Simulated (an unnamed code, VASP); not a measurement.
# One calculation of TiC, two programs

```
Ti C
1.0
     0.00000    2.14669    2.14669
     2.14669    0.00000    2.14669
     2.14669    2.14669    0.00000
Ti C
1 1
Direct
  0.00000 0.00000 0.00000
  0.51456 0.51456 0.48544
```

Change from the starting cell: all C atoms moved +0.062 Å, as atom 2 along Cartesian [0 0 1].

Alike in both runs: task single point; functional PBEsol; k mesh 24 × 24 × 24; occupations gaussian, width 0.15 eV; no spin polarisation.

|  | VASP | unnamed code |
| --- | --- | --- |
| version | VASP 6.6.1 | unnamed code |
| potentials or method | VASP PAW PBE potentials, release 64 (Ti_sv, C) | scalar-relativistic, plane waves, PAW |
| plane-wave cutoff (eV) | 520 | 420 |
| valence electrons in the cell | 16 | 16 |

|  | VASP | unnamed code | unnamed code less VASP |
| --- | --- | --- | --- |
| gap on the k mesh at the Fermi level (eV) | none | none | - |
| pressure (GPa) | 0.8 | 0.5 | -0.28 |
| traceless stress, the component that is largest in VASP (GPa) | 0.80 | 0.80 | -0.007 |
| rms of the force components (eV/Å) | 0.367 | 0.367 | -0.0006 |

VASP's potentials were made for PBE, not for PBEsol. Atom by atom the forces differ by 0.001 eV/Å (rms over components). A gap of «none» marks a metal or a gap that the smearing closes.

How long it took:

|  | VASP | unnamed code |
| --- | --- | --- |
| wall time | not given | 16 s |
| run on | 1 core | 1 thread |
| processor | Intel Xeon Platinum 8259CL (Skylake/Cascade Lake) | Intel Xeon Platinum 8488C (Sapphire Rapids) |
| launch command | `mpirun -np 1 vasp_std > vasp.out` | `dft run input.yaml --threads 1 --pin off --max-ram 2560MiB --backend cpu --events-out ev --progress --plain --runs-dir out` |

Each run was timed once on a shared host, so it is rough. A time includes anything else that the run computed. The unnamed code was a development build. These times show the scale of the cost.
